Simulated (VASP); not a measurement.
# W in VASP: single point with PBE+D3(BJ)

Aim: the single point of W with PBE+D3(BJ).

Program: VASP 6.6.1. These are calculated values, not measurements. Logs are shortened: lines on timing, memory, paths and dates and some standing lists are left out, and cuts for length are marked.

## Step 1: The cell of the first run

The cell holds a slab with vacuum, 4 atoms: a = 2.757 Å, b = 2.757 Å, c = 28.507 Å, α = 90.00°, β = 90.00°, γ = 109.47°.

## Step 2: Single point, PBE+D3(BJ)

File INCAR:

```
SYSTEM = W
PREC = Accurate ; ENCUT = 400
EDIFF = 1E-6 ; ISMEAR = 1
SIGMA = 0.1 ; LREAL = .False.
LASPH = .True. ; NELM = 120
ALGO = Normal ; ISIF = 2
LWAVE = .False. ; LCHARG = .False.
LDIPOL = .True. ; IDIPOL = 3
DIPOL = 0.5 0.5 0.327 ; GGA = PE
IVDW = 12 ; NBANDS = 36
GGA_COMPAT = .False. ; NELMDL = -8
```

File KPOINTS:

```
regular mesh
0
Gamma
  14 14 1
  0 0 0
```

File POSCAR:

```
W
1.0
    2.7571790179      0.0000000004      0.0000000000
   -0.9190597059      2.5994932956      0.0000000000
    0.0000000000      0.0000000000     28.5070089583
W
4
Direct
    0.0000000000      0.0000000000      0.2104745541
    0.5000000000      0.5000000000      0.2867399073
    0.0000000000      0.0000000000      0.3657882586
    0.5000000000      0.5000000000      0.4444625519
```

Potentials or basis: VASP PAW PBE potentials, release 64 (W_sv).

The run is started by

```console
$ cat potpaw_PBE.64/W_sv/POTCAR > POTCAR
$ mpirun -np 1 vasp_std > vasp.out
```

OUTCAR:

```text
SYSTEM = W
   PREC = Accurate
   ENCUT = 400
   EDIFF = 1E-6
   ISMEAR = 1
   LREAL = .False.
   LASPH = .True.
   NELM = 120
   ISIF = 2
   GGA = PE
   IVDW = 12
   NELMDL = -8
 IVDW          = 12

 ion  position               nearest neighbor table
   1  0.000  0.000  0.210-   2 2.69   2 2.69   2 3.13   2 3.13
   2  0.500  0.500  0.287-   1 2.69   1 2.69   3 2.76   3 2.76   1 3.13   1 3.13   3 3.19   3 3.19

   3  0.000  0.000  0.366-   4 2.75   4 2.75   2 2.76   2 2.76   4 3.18   4 3.18   2 3.19   2 3.19

   4  0.500  0.500  0.444-   3 2.75   3 2.75   3 3.18   3 3.18

  LATTYP: Found a base centered orthorhombic cell.
 ALAT       =     3.1837160679
 B/A-ratio  =     1.4142135813
 C/A-ratio  =     8.9540048014

  Lattice vectors:

 A1 = (   2.7571790179,   0.0000000004,   0.0000000000)
 A2 = (  -0.9190597059,   2.5994932956,   0.0000000000)
 A3 = (   0.0000000000,   0.0000000000,  28.5070089583)

Analysis of symmetry for initial positions (statically):
=====================================================================
 Subroutine PRICEL returns:
 Original cell was already a primitive cell.

 Routine SETGRP: Setting up the symmetry group for a
 base centered orthorhombic supercell.

 Subroutine GETGRP returns: Found  4 space group operations
 (whereof  4 operations were pure point group operations)
 out of a pool of  8 trial point group operations.

The static configuration has the point symmetry C_2v.

Analysis of symmetry for dynamics (positions and initial velocities):
=====================================================================
 Subroutine PRICEL returns:
 Original cell was already a primitive cell.

 Routine SETGRP: Setting up the symmetry group for a
 base centered orthorhombic supercell.

 Subroutine GETGRP returns: Found  4 space group operations
 (whereof  4 operations were pure point group operations)
 out of a pool of  8 trial point group operations.

The dynamic configuration has the point symmetry C_2v.

 Subroutine INISYM returns: Found  4 space group operations
 (whereof  4 operations are pure point group operations),
 and found     1 'primitive' translations

----------------------------------------------------------------------------------------

                                     Primitive cell

  volume of cell :     204.3174

  direct lattice vectors                    reciprocal lattice vectors
     2.757179018  0.000000000  0.000000000     0.362689544  0.128230123  0.000000000
    -0.919059706  2.599493296  0.000000000    -0.000000000  0.384690355  0.000000000
     0.000000000  0.000000000 28.507008958     0.000000000  0.000000000  0.035079092

  length of vectors
     2.757179018  2.757179018 28.507008958     0.384690355  0.384690355  0.035079092

  position of ions in fractional coordinates (direct lattice)
     0.000000000  0.000000000  0.210474554
     0.500000000  0.500000000  0.286739907
     0.000000000  0.000000000  0.365788259
     0.500000000  0.500000000  0.444462552

  ion indices of the primitive-cell ions
   primitive index   ion index
                 1           1
                 2           2
                 3           3
                 4           4

----------------------------------------------------------------------------------------

 KPOINTS: regular mesh

Automatic generation of k-mesh.
 Grid dimensions read from file:
 generate k-points for:   14   14    1

 Generating k-lattice:

  Cartesian coordinates                     Fractional coordinates (reciprocal lattice)
     0.025906396  0.009159295  0.000000000     0.071428571  0.000000000  0.000000000
    -0.000000000  0.027477883  0.000000000     0.000000000  0.071428571  0.000000000
     0.000000000  0.000000000  0.035079092     0.000000000  0.000000000  1.000000000

  Length of vectors
     0.027477883  0.027477883  0.035079092

  Shift w.r.t. Gamma in fractional coordinates (k-lattice)
     0.000000000  0.000000000  0.000000000

 Subroutine IBZKPT returns following result:
 ===========================================

 Found     57 irreducible k-points:

 Following reciprocal coordinates:
            Coordinates               Weight
  0.000000  0.000000  0.000000      1.000000
  0.071429 -0.000000  0.000000      4.000000
  0.142857  0.000000  0.000000      4.000000
  0.214286  0.000000  0.000000      4.000000
  0.285714  0.000000  0.000000      4.000000
  0.357143  0.000000  0.000000      4.000000
[... 16 lines left out ...]
  0.214286  0.142857  0.000000      4.000000
  0.285714  0.142857  0.000000      4.000000
 [... further k-points ...]
   k-points           NKPTS =     57   k-points in BZ     NKDIM =     57   number of bands    NBANDS=     36
   number of dos      NEDOS =    301   number of ions     NIONS =      4
   total plane-waves  NPLWV =  62208
   dimension x,y,z NGX =    18 NGY =   18 NGZ =  192
   dimension x,y,z NGXF=    36 NGYF=   36 NGZF=  384
   ions per type =               4
   NGX,Y,Z   is equivalent  to a cutoff of  10.85, 10.85, 11.20 a.u.
   NGXF,Y,Z  is equivalent  to a cutoff of  21.71, 21.71, 22.39 a.u.
 SYSTEM =  W
   PREC   = accura    normal or accurate (medium, high low for compatibility)
   ISTART =      0    job   : 0-new  1-cont  2-samecut
   ICHARG =      2    charge: 1-file 2-atom 10-const
   ISPIN  =      1    spin polarized calculation?
   LNONCOLLINEAR =      F non collinear calculations
   LSORBIT =      F    spin-orbit coupling
   LASPH  =      T    aspherical Exc in radial PAW
   ENCUT  =  400.0 eV  29.40 Ry    5.42 a.u.   4.50  4.50 46.49*2*pi/ulx,y,z
   NELM   =    120;   NELMIN=  2; NELMDL= -8     # of ELM steps
   EDIFF  = 0.1E-05   stopping-criterion for ELM
   LREAL  =      F    real-space projection
   EDIFFG = 0.1E-04   stopping-criterion for IOM
   NSW    =      0    number of steps for IOM
   IBRION =     -1    ionic relax: 0-MD 1-quasi-New 2-CG
   NFREE  =      0    steps in history (QN), initial steepest desc. (CG)
   ISIF   =      2    stress and relaxation
   ISYM   =      2    0-nonsym 1-usesym 2-fastsym
   POTIM  = 0.5000    time-step for ionic-motion
   TEBEG  =    0.0;   TEEND  =   0.0 temperature during run
   PSTRESS=    0.0 pullay stress
   NELECT =      56.0000    total number of electrons
   NUPDOWN=      -1.0000    fix difference up-down
   EMIN   =  10.00;   EMAX   =-10.00  energy-range for DOS
   EFERMI =   0.00;   METHOD = LEGACY
   ISMEAR =     1;   SIGMA  =   0.10  broadening in eV -4-tet -1-fermi 0-gaus
   EFERMI_NEDOS =   21; number of points for ismear=-14 and -15
   IALGO  =     38    algorithm
   IMIX   =      4    mixing-type and parameters
     AMIX     =   0.40;   BMIX     =  1.00
     AMIX_MAG =   1.60;   BMIX_MAG =  1.00
  volume/ion in A,a.u.               =      51.08       344.70
  Fermi-wavevector in a.u.,A,eV,Ry     =   1.063414  2.009561 15.386141  1.130849
  Thomas-Fermi vector in A             =   2.198898
   LORBIT       =      0    0 simple, 1 ext, 2 COOP (PROOUT), +10 PAW based schemes
   GGA     = PE    functional components
   LHFCALC =     F    Hartree Fock is set to
   AEXX    =    0.0000 exact exchange contribution
   IVDW    =    12    specifies the selected vdW correction
   LEPSILON=     F    determine dielectric tensor
   LRPA    =     F    only Hartree local field effects (RPA)
 non-spin polarized calculation
 Methfessel and Paxton  Order N= 1 SIGMA  =   0.10
  energy-cutoff  :      400.00
  volume of cell :      204.32
 maximum number of plane-waves:      3783
 NGX is ok and might be reduce to    18

 dipolmoment           0.000000      0.000000     -0.156699 electrons x Angstroem

 number of electron      56.0000015 magnetization

 dipolmoment           0.000000      0.000000      0.003676 electrons x Angstroem

 Free energy of the ion-electron system (eV)
  ---------------------------------------------------
  ext. energy  EPLUGINS =         0.00000000
  ---------------------------------------------------
  free energy    TOTEN  =       -48.87766068 eV

  energy without entropy =      -48.87790570  energy(sigma->0) =      -48.87774235

 E-fermi :   0.3196     XC(G=0):  -5.0413

 val. band max:        0.3159177575   @ k =  -0.2857   0.2857   0.0000
 cond. band min:       0.3290263718   @ k =   0.4286   0.0714   0.0000
 fundamental gap:      0.0131086143
 Fermi energy:         0.3195657421

 k-point     1 :       0.0000    0.0000    0.0000
  band No.  band energies     occupation
      1     -73.9864      2.00000
      2     -73.9242      2.00000
      3     -73.7934      2.00000
      4     -73.7618      2.00000
      5     -38.6867      2.00000
      6     -38.3808      2.00000
[... 28 lines left out ...]
     35       2.5146      0.00000
     36       2.5507      0.00000

 k-point     2 :       0.0714   -0.0000    0.0000
  band No.  band energies     occupation
      1     -73.9823      2.00000
      2     -73.9213      2.00000
      3     -73.7907      2.00000
      4     -73.7592      2.00000
      5     -38.6716      2.00000
      6     -38.3824      2.00000
[... 28 lines left out ...]
     35       2.4694      0.00000
     36       2.5588      0.00000

 k-point     3 :       0.1429    0.0000    0.0000
  band No.  band energies     occupation
      1     -73.9708      2.00000
      2     -73.9134      2.00000
      3     -73.7831      2.00000
      4     -73.7521      2.00000
      5     -38.6287      2.00000
      6     -38.3942      2.00000
[... 28 lines left out ...]
     35       2.4773      0.00000
     36       2.5279      0.00000
[... 742 lines left out ...]
 k-point    23 :       0.2143    0.1429    0.0000
  band No.  band energies     occupation
      1     -73.9306      2.00000
      2     -73.8921      2.00000
      3     -73.7612      2.00000
      4     -73.7321      2.00000
      5     -38.4938      2.00000
      6     -38.4736      2.00000
[... 28 lines left out ...]
     35       3.0739      0.00000
     36       3.2862      0.00000

 k-point    24 :       0.2857    0.1429    0.0000
  band No.  band energies     occupation
      1     -73.9119      2.00000
      2     -73.8816      2.00000
      3     -73.7493      2.00000
      4     -73.7208      2.00000
      5     -38.5580      2.00000
      6     -38.5177      2.00000
[... 28 lines left out ...]
     35       3.2457      0.00000
     36       3.2936      0.00000

 [... further k-points ...]

------------------------ aborting loop because EDIFF is reached ----------------------------------------

 vacuum level on the upper side and lower side of the slab       (xc-potential included)         0.037        -0.053

 Edisp (eV)   -1.95953

 E8    (eV) :    -1.0408

  FORCE on cell =-STRESS in cart. coord.  units (eV):
  Direction    XX          YY          ZZ          XY          YZ          ZX
  --------------------------------------------------------------------------------------
  -------------------------------------------------------------------------------------
  Total      -5.97769    -6.64696    -2.41632    -0.94649     0.00000     0.00000
  in kB     -46.87472   -52.12290   -18.94783    -7.42204     0.00000     0.00000
  external pressure =      -39.32 kB  Pullay stress =        0.00 kB

 VOLUME and BASIS-vectors are now :
 -----------------------------------------------------------------------------
  energy-cutoff  :      400.00
  volume of cell :      204.32
      direct lattice vectors                 reciprocal lattice vectors
     2.757179018  0.000000000  0.000000000     0.362689544  0.128230123  0.000000000
    -0.919059706  2.599493296  0.000000000    -0.000000000  0.384690355  0.000000000
     0.000000000  0.000000000 28.507008958     0.000000000  0.000000000  0.035079092

 POSITION                                       TOTAL-FORCE (eV/Angst)
 -----------------------------------------------------------------------------------
      0.00000      0.00000      6.00000        -0.000000      0.000000      0.143595
      0.91906      1.29975      8.17410        -0.000000      0.000000      0.050292
      0.00000      0.00000     10.42753         0.000000      0.000000      0.523900
      0.91906      1.29975     12.67030        -0.000000      0.000000     -0.717787
 -----------------------------------------------------------------------------------
    total drift:                               -0.000000     -0.000000     -0.000389

  FREE ENERGIE OF THE ION-ELECTRON SYSTEM (eV)
  ---------------------------------------------------
  free  energy   TOTEN  =       -50.8371895295 eV

  energy  without entropy=      -50.8374345499  energy(sigma->0) =      -50.83727120

 vacuum level on the upper side and lower side of the slab         5.095         5.004
```

Run time: 8.7 min. Hardware: 1 thread of Intel Xeon 8481C, shared host; peak memory 0.37 GiB.

Results:

```
Free energy                : -50.8372 eV
Largest force              : 0.718 eV/Å
Band gap on the k mesh     : zero (bands 28 and 29 overlap by 1.91 eV)
Dispersion energy per atom : -0.490 eV
```

Forces on the atoms (eV/Å):
```
W    0.000  0.000  0.144
W    0.000  0.000  0.050
W    0.000  0.000  0.524
W    0.000  0.000 -0.718
```

Levels at points of the mesh, in eV from the Fermi level:
```
           k point  band 25  band 26  band 27  band 28  band 29  band 30  band 31  band 32
(0.00, 0.00, 0.00)    -1.44    -1.40    -1.22    -0.86    -0.41     0.55     0.69     1.60
(0.50, 0.00, 0.00)    -1.45    -1.42     0.61     0.64     1.77     1.79     2.09     2.15
(0.50, 0.50, 0.00)    -1.47     0.46     0.60     1.01     1.06     1.65     1.89     3.52
```

Caveat: spin-orbit coupling is left out, which moves the levels of the heavy elements.
